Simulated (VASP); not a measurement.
# BO (Pm-3m) in VASP: further runs, part 2 of 2

VASP 6.6.1. The steps go on from the part before.

## Step 5: Relaxation of cell and atoms, PBE

File INCAR:

```
PREC = Accurate ; ENCUT = 600
EDIFF = 1E-7 ; ISMEAR = 0
SIGMA = 0.1 ; LREAL = False
LASPH = True ; NELM = 120
ALGO = Normal ; ISIF = 3
LWAVE = False ; LCHARG = False
GGA = PE ; IBRION = 2
NSW = 100 ; EDIFFG = -0.01
GGA_COMPAT = False ; NELMIN = 4
```

File KPOINTS:

```
regular mesh
0
Gamma
  22 22 22
```

File POSCAR:

```
BO
1.0
    2.4229549804      0.0000000000      0.0000000000
    0.0000000000      2.4229549804      0.0000000000
    0.0000000000      0.0000000000      2.4229549804
B O
1 1
Direct
    0.0000000000      0.0000000000      0.0000000000
    0.5000000000      0.5000000000      0.5000000000
```

The run is started by

```
cat potpaw_PBE.64/B/POTCAR potpaw_PBE.64/O/POTCAR > POTCAR
mpirun -np 1 vasp_std > vasp.out
```

Wall time 35 s (1 thread of Intel Xeon (Emerald Rapids), shared host); peak memory 0.16 GiB.

It converged, with:

```yaml
Free_energy: -8.8103 eV
Relaxed_volume: 6.92 Å³/atom
Relaxed_cell: a = 2.401 Å, b = 2.401 Å, c = 2.401 Å, α = 90.00°, β = 90.00°, γ = 90.00°
Space_group_after_relaxing_to_0.1_Å: Pm-3m (No. 221)
Energy_gained_by_relaxing: 2.5 meV/atom
Ionic_steps: 2
Pressure_after_relaxing: 0.1 GPa
Band_gap_on_the_k_mesh: zero (an odd number of electrons rules out a gap without spin polarisation)
```

The path:
```tsv
step	energy change (eV)	largest force (eV/Å)	pressure (GPa)	volume (Å³)
1	0.0000	0.0000	-4.19	14.22
2	-0.0050	0.0000	0.10	13.84
```

Final structure:
```yaml
crystal:
  lattice:
    - [2.40119, 0.00000, 0.00000]
    - [0.00000, 2.40119, 0.00000]
    - [0.00000, 0.00000, 2.40119]
  atoms:
    - { symbol: B, position: [0.00000, 0.00000, 0.00000] }
    - { symbol: O, position: [0.50000, 0.50000, 0.50000] }
```

Levels at points of the mesh, in eV from the Fermi level:
```tsv
k point	band 1	band 2	band 3	band 4	band 5	band 6	band 7	band 8
(0.00, 0.00, 0.00)	-23.06	-4.11	-4.11	-4.11	-3.89	8.21	8.21	8.21
(0.50, 0.00, 0.00)	-20.92	-12.34	-2.62	-2.62	0.43	3.33	6.07	6.07
(0.50, 0.50, 0.00)	-19.10	-9.50	-9.50	-3.84	-2.00	5.23	5.23	7.80
(0.50, 0.50, 0.50)	-17.86	-6.25	-6.25	-6.25	-1.30	-1.30	-1.30	1.76
```

Caveat: an odd number of electrons without spin polarisation forces a metal; a magnetic or distorted state may lie lower.

## Step 6: Single point, PBE

This run uses another cell than the first one, of 6.94 Å³/atom.

File INCAR:

```
SYSTEM = BO
  ALGO = Normal
  EDIFF = 1E-6
  ENCUT = 600
  GGA = PE
  GGA_COMPAT = .FALSE.
  ISIF = 2
  ISMEAR = 0
  LASPH = .TRUE.
  LCHARG = .TRUE.
  LELF = .TRUE.
  LREAL = .FALSE.
  LVHAR = .TRUE.
  LWAVE = .FALSE.
  NBANDS = 12
  NELM = 120
  PREC = Accurate
  SIGMA = 0.1
```

File KPOINTS:

```
k-points
0
G
  22 22 22
  0 0 0
```

File POSCAR:

```
BO
1.0
    2.4036635974      0.0000000000      0.0000000000
    0.0000000000      2.4036635974      0.0000000000
    0.0000000000      0.0000000000      2.4036635974
B O
1 1
Direct
    0.0000000000      0.0000000000      0.0000000000
    0.5000000000      0.5000000000      0.5000000000
```

Potentials or basis: VASP PAW PBE potentials, release 64 (B, O).

The run is started by

```
cat potpaw_PBE.64/B/POTCAR potpaw_PBE.64/O/POTCAR > POTCAR
mpirun -np 1 vasp_std > vasp.out
```

Run time: 51 s. Hardware: 1 thread of Intel Xeon 8481C, shared host; peak memory 0.17 GiB.

Results (log left out):

| Property | Result |
| --- | --- |
| Free energy | -8.8094 eV |
| Pressure | -0.4 GPa |
| Band gap on the k mesh | zero (an odd number of electrons rules out a gap without spin polarisation) |

Levels at points of the mesh, in eV from the Fermi level:
```csv
k point,band 3,band 4,band 5,band 6,band 7,band 8
"(0.00, 0.00, 0.00)",-4.09,-4.09,-3.91,8.20,8.20,8.20
"(0.50, 0.00, 0.00)",-2.61,-2.61,0.42,3.31,6.06,6.06
"(0.50, 0.50, 0.00)",-9.46,-3.83,-1.98,5.23,5.23,7.78
"(0.50, 0.50, 0.50)",-6.22,-6.22,-1.29,-1.29,-1.29,1.74
```

Caveat: an odd number of electrons without spin polarisation forces a metal; a magnetic or distorted state may lie lower.

## Step 7: Relaxation of cell and atoms, PBE

File INCAR:

```
SYSTEM = BO
PREC = Accurate
ENCUT = 600
EDIFF = 1E-7
ISMEAR = 0
SIGMA = 0.1
LREAL = .FALSE.
LASPH = .TRUE.
NELM = 120
ALGO = Normal
ISIF = 3
LWAVE = .FALSE.
LCHARG = .FALSE.
GGA = PE
IBRION = 2
NSW = 100
EDIFFG = -0.01
GGA_COMPAT = .FALSE.
NELMIN = 4
```

File KPOINTS:

```
Automatic mesh
0
G
  22 22 22
  0 0 0
```

File POSCAR:

```
BO
1.0
    2.4229549804      0.0000000000      0.0000000000
    0.0000000000      2.4229549804      0.0000000000
    0.0000000000      0.0000000000      2.4229549804
B O
1 1
Direct
    0.0000000000      0.0000000000      0.0000000000
    0.5000000000      0.5000000000      0.5000000000
```

Potentials or basis: VASP PAW PBE potentials, release 64 (B, O).

The run is started by

```
cat potpaw_PBE.64/B/POTCAR potpaw_PBE.64/O/POTCAR > POTCAR
mpirun -np 1 vasp_std > vasp.out
```

OUTCAR:

```text
SYSTEM = BO
   PREC = Accurate
   ENCUT = 600
   EDIFF = 1E-7
   ISMEAR = 0
   LREAL = .FALSE.
   LASPH = .TRUE.
   NELM = 120
   ISIF = 3
   GGA = PE
   IBRION = 2
   NSW = 100
   EDIFFG = -0.01
   NELMIN = 4

 ion  position               nearest neighbor table
   1  0.000  0.000  0.000-
   2  0.500  0.500  0.500-

  LATTYP: Found a simple cubic cell.
 ALAT       =     2.4229549804

  Lattice vectors:

 A1 = (   2.4229549804,   0.0000000000,   0.0000000000)
 A2 = (   0.0000000000,   2.4229549804,   0.0000000000)
 A3 = (   0.0000000000,   0.0000000000,   2.4229549804)

Analysis of symmetry for initial positions (statically):
=====================================================================
 Subroutine PRICEL returns:
 Original cell was already a primitive cell.

 Routine SETGRP: Setting up the symmetry group for a
 simple cubic supercell.

 Subroutine GETGRP returns: Found 48 space group operations
 (whereof 48 operations were pure point group operations)
 out of a pool of 48 trial point group operations.

The static configuration has the point symmetry O_h .

Analysis of symmetry for dynamics (positions and initial velocities):
=====================================================================
 Subroutine PRICEL returns:
 Original cell was already a primitive cell.

 Routine SETGRP: Setting up the symmetry group for a
 simple cubic supercell.

 Subroutine GETGRP returns: Found 48 space group operations
 (whereof 48 operations were pure point group operations)
 out of a pool of 48 trial point group operations.

The dynamic configuration has the point symmetry O_h .

 Subroutine INISYM returns: Found 48 space group operations
 (whereof 48 operations are pure point group operations),
 and found     1 'primitive' translations

----------------------------------------------------------------------------------------

                                     Primitive cell

  volume of cell :      14.2245

  direct lattice vectors                    reciprocal lattice vectors
     2.422954980  0.000000000  0.000000000     0.412719183  0.000000000  0.000000000
     0.000000000  2.422954980  0.000000000     0.000000000  0.412719183  0.000000000
     0.000000000  0.000000000  2.422954980     0.000000000  0.000000000  0.412719183

  length of vectors
     2.422954980  2.422954980  2.422954980     0.412719183  0.412719183  0.412719183

  position of ions in fractional coordinates (direct lattice)
     0.000000000  0.000000000  0.000000000
     0.500000000  0.500000000  0.500000000

  ion indices of the primitive-cell ions
   primitive index   ion index
                 1           1
                 2           2

----------------------------------------------------------------------------------------
[... 103 lines left out ...]
 Gauss-broadening in eV      SIGMA  =   0.10
  energy-cutoff  :      600.00
  volume of cell :       14.22
 maximum number of plane-waves:       488
 NGX is ok and might be reduce to    20

--------------------------------------- Ionic step        1  -------------------------------------------

 number of electron       8.9999995 magnetization

 Free energy of the ion-electron system (eV)
  ---------------------------------------------------
  ext. energy  EPLUGINS =         0.00000000
  ---------------------------------------------------
  free energy    TOTEN  =        -8.80528892 eV

  energy without entropy =       -8.80303113  energy(sigma->0) =       -8.80416003

------------------------ aborting loop because EDIFF is reached ----------------------------------------

  FORCE on cell =-STRESS in cart. coord.  units (eV):
  Direction    XX          YY          ZZ          XY          YZ          ZX
  --------------------------------------------------------------------------------------
  -------------------------------------------------------------------------------------
  Total       -0.3724318     -0.3724318     -0.3724318     -0.0000000     -0.0000000      0.0000000
  in kB      -41.9489693    -41.9489693    -41.9489693     -0.0000000     -0.0000000      0.0000000
  external PRESSURE =     -41.9489693 kB  Pullay stress =       0.0000000 kB

 VOLUME and BASIS-vectors are now :
 -----------------------------------------------------------------------------
  energy-cutoff  :      600.00
  volume of cell :       14.22
      direct lattice vectors                 reciprocal lattice vectors
     2.422954980  0.000000000  0.000000000     0.412719183  0.000000000  0.000000000
     0.000000000  2.422954980  0.000000000     0.000000000  0.412719183  0.000000000
     0.000000000  0.000000000  2.422954980     0.000000000  0.000000000  0.412719183

 POSITION                                       TOTAL-FORCE (eV/Angst)
 -----------------------------------------------------------------------------------
      0.00000      0.00000      0.00000         0.000000      0.000000      0.000000
      1.21148      1.21148      1.21148         0.000000      0.000000      0.000000
 -----------------------------------------------------------------------------------
    total drift:                                0.000000      0.000000      0.000000

  FREE ENERGIE OF THE ION-ELECTRON SYSTEM (eV)
  ---------------------------------------------------
  free  energy   TOTEN  =        -8.8052889206 eV

  energy  without entropy=       -8.8030311335  energy(sigma->0) =       -8.80416003

--------------------------------------- Ionic step        2  -------------------------------------------

 number of electron       9.0000000 magnetization

 Free energy of the ion-electron system (eV)
  ---------------------------------------------------
  ext. energy  EPLUGINS =         0.00000000
  ---------------------------------------------------
  free energy    TOTEN  =        -8.81027616 eV

  energy without entropy =       -8.80826036  energy(sigma->0) =       -8.80926826

 E-fermi :   7.7494     XC(G=0): -12.6073

 val. band max:        7.7334713882   @ k =   0.5000   0.4545   0.3636
 cond. band min:       7.7509643966   @ k =   0.4091   0.2727   0.1364
 fundamental gap:      0.0174930084
 Fermi energy:         7.7493652345

 k-point     1 :       0.0000    0.0000    0.0000
  band No.  band energies     occupation
      1     -15.3093      2.00000
      2       3.6434      2.00000
      3       3.6434      2.00000
      4       3.6434      2.00000
      5       3.8567      2.00000
      6      15.9635      0.00000
      7      15.9635      0.00000
      8      15.9635      0.00000
[... 243 lines left out ...]
 k-point    24 :       0.0909    0.0909    0.0000
  band No.  band energies     occupation
      1     -15.0559      2.00000
      2       1.6576      2.00000
      3       3.0329      2.00000
      4       3.8360      2.00000
      5       5.8989      2.00000
      6      15.0481      0.00000
      7      15.1794      0.00000
      8      15.7031      0.00000

 [... further k-points ...]

------------------------ aborting loop because EDIFF is reached ----------------------------------------

  FORCE on cell =-STRESS in cart. coord.  units (eV):
  Direction    XX          YY          ZZ          XY          YZ          ZX
  --------------------------------------------------------------------------------------
  -------------------------------------------------------------------------------------
  Total        0.0082163      0.0082163      0.0082163      0.0000000     -0.0000000      0.0000000
  in kB        0.9508462      0.9508462      0.9508462      0.0000000     -0.0000000      0.0000000
  external PRESSURE =       0.9508462 kB  Pullay stress =       0.0000000 kB

 VOLUME and BASIS-vectors are now :
 -----------------------------------------------------------------------------
  energy-cutoff  :      600.00
  volume of cell :       13.84
      direct lattice vectors                 reciprocal lattice vectors
     2.401188245  0.000000000  0.000000000     0.416460476  0.000000000 -0.000000000
    -0.000000000  2.401188245  0.000000000    -0.000000000  0.416460476  0.000000000
     0.000000000 -0.000000000  2.401188245    -0.000000000 -0.000000000  0.416460476

 POSITION                                       TOTAL-FORCE (eV/Angst)
 -----------------------------------------------------------------------------------
      0.00000      0.00000      0.00000         0.000000      0.000000      0.000000
      1.20059      1.20059      1.20059        -0.000000     -0.000000      0.000000
 -----------------------------------------------------------------------------------
    total drift:                                0.000000      0.000000      0.000000

  FREE ENERGIE OF THE ION-ELECTRON SYSTEM (eV)
  ---------------------------------------------------
  free  energy   TOTEN  =        -8.8102761561 eV

  energy  without entropy=       -8.8082603557  energy(sigma->0) =       -8.80926826

 reached required accuracy - stopping structural energy minimisation
```

CONTCAR:

```text
BO
   1.00000000000000
     2.4011882454849771    0.0000000000000000    0.0000000000000000
    -0.0000000000000000    2.4011882454849771    0.0000000000000000
     0.0000000000000000   -0.0000000000000000    2.4011882454849771
  B               O
     1     1
Direct
     0.0000000000000000    0.0000000000000000    0.0000000000000000
     0.5000000000000000    0.5000000000000000    0.5000000000000000

  0.00000000E+00  0.00000000E+00  0.00000000E+00
  0.00000000E+00  0.00000000E+00  0.00000000E+00
```

Wall time 32 s (1 thread of Intel Xeon 8481C, shared host); peak memory 0.16 GiB.

Results:

```
Free energy                           : -8.8103 eV
Relaxed volume                        : 6.92 Å³/atom
Relaxed cell                          : a = 2.401 Å, b = 2.401 Å, c = 2.401 Å, α = 90.00°, β = 90.00°, γ = 90.00°
Space group after relaxing (to 0.1 Å) : Pm-3m (No. 221)
Energy gained by relaxing             : 2.5 meV/atom
Ionic steps                           : 2
Pressure after relaxing               : 0.1 GPa
Band gap on the k mesh                : zero (an odd number of electrons rules out a gap without spin polarisation)
```

The path:
```tsv
step	energy change (eV)	largest force (eV/Å)	pressure (GPa)	volume (Å³)
1	0.0000	0.0000	-4.19	14.22
2	-0.0050	0.0000	0.10	13.84
```

Final structure:
```cif
data_structure
_symmetry_space_group_name_H-M 'P 1'
_symmetry_Int_Tables_number 1
_cell_length_a 2.4012
_cell_length_b 2.4012
_cell_length_c 2.4012
_cell_angle_alpha 90.000
_cell_angle_beta 90.000
_cell_angle_gamma 90.000
_cell_volume 13.84
loop_
_atom_site_label
_atom_site_type_symbol
_atom_site_fract_x
_atom_site_fract_y
_atom_site_fract_z
_atom_site_occupancy
B1 B 0.00000 0.00000 0.00000 1
O1 O 0.50000 0.50000 0.50000 1
```

Caveat: an odd number of electrons without spin polarisation forces a metal; a magnetic or distorted state may lie lower.

## Step 8: Summary

| task | spin | cell | k mesh | gap on the mesh (eV) | pressure (GPa) |
| --- | --- | --- | --- | --- | --- |
| single point | off | a = 2.423 Å, 2 atoms | 6 × 6 × 6 | none | -0.4 |
| single point | collinear, ferromagnetic start | a = 2.626 Å, 2 atoms | 6 × 6 × 6 | none | -25.9 |
| single point | off | a = 2.404 Å, 2 atoms | 22 × 22 × 22 | none | -0.4 |
| relaxation of cell and atoms | off | relaxed from a = 2.423 Å, 2 atoms | 22 × 22 × 22 | none | 0.1 |

Alike in all rows: level PBE; potentials or basis VASP PAW PBE potentials, release 64 (B, O); cutoff (eV) 600; smearing gaussian 0.1 eV.

Caveats: some runs use coarse meshes; an odd number of electrons without spin polarisation forces a metal (at least some runs); a magnetic or distorted state may lie lower (at least some runs).

Absolute energies hang on the potentials; compare differences alone.

The gap in the log of VASP goes by the Fermi energy; the results here count the filled bands.